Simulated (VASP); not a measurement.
MgO: vibrations by perturbation theory with LDA

The system is MgO.

```
Mg O
1.0
     0.00000    2.07985    2.07985
     2.07985    0.00000    2.07985
     2.07985    2.07985    0.00000
Mg O
1 1
Direct
  0.00000 0.00000 0.00000
  0.50000 0.50000 0.50000
```

- Program: VASP 6.6.1
- Task: vibrations by perturbation theory
- Functional: LDA
- Potentials or basis: VASP PAW LDA potentials, release 64 (Mg, O)
- Cutoff: 600 eV
- k mesh: 10 × 10 × 10
- Occupations: gaussian, width 0.01 eV
- Spin: no spin polarisation
- Dipole correction: no
- Further INCAR settings: ALGO = Normal; EDIFF = 1e-08; NBANDS = 11; IBRION = 8; NSW = 1

```json
{
 "Electronic dielectric tensor (diagonal)": "3.10",
 "Born charges (mean of the diagonal)": "Mg +1.95; O -1.95 e",
 "Highest phonon frequency at Γ, LO-TO splitting left out": "414 cm⁻¹"
}
```

Phonon frequencies in cm⁻¹ (negative: imaginary):
| q point | frequencies |
| --- | --- |
| (0.000, 0.000, 0.000) | 0 0 0 414 414 414 |

Electronic dielectric tensor:
```
3.10 0.00 0.00
0.00 3.10 0.00
0.00 0.00 3.10
```

Born effective charge tensors (e):
atom 1, Mg
```
1.95 0.00 0.00
0.00 1.95 0.00
0.00 0.00 1.95
```
atom 2, O
```
-1.95  0.00  0.00
 0.00 -1.95  0.00
 0.00  0.00 -1.95
```

Run time: 100 s on 1 thread of Intel(R) Xeon(R) Processor (Emerald Rapids) (shared host), peak memory 0.2 GiB.

Caveat: the cell stands under pressure or tension, which shifts response properties.
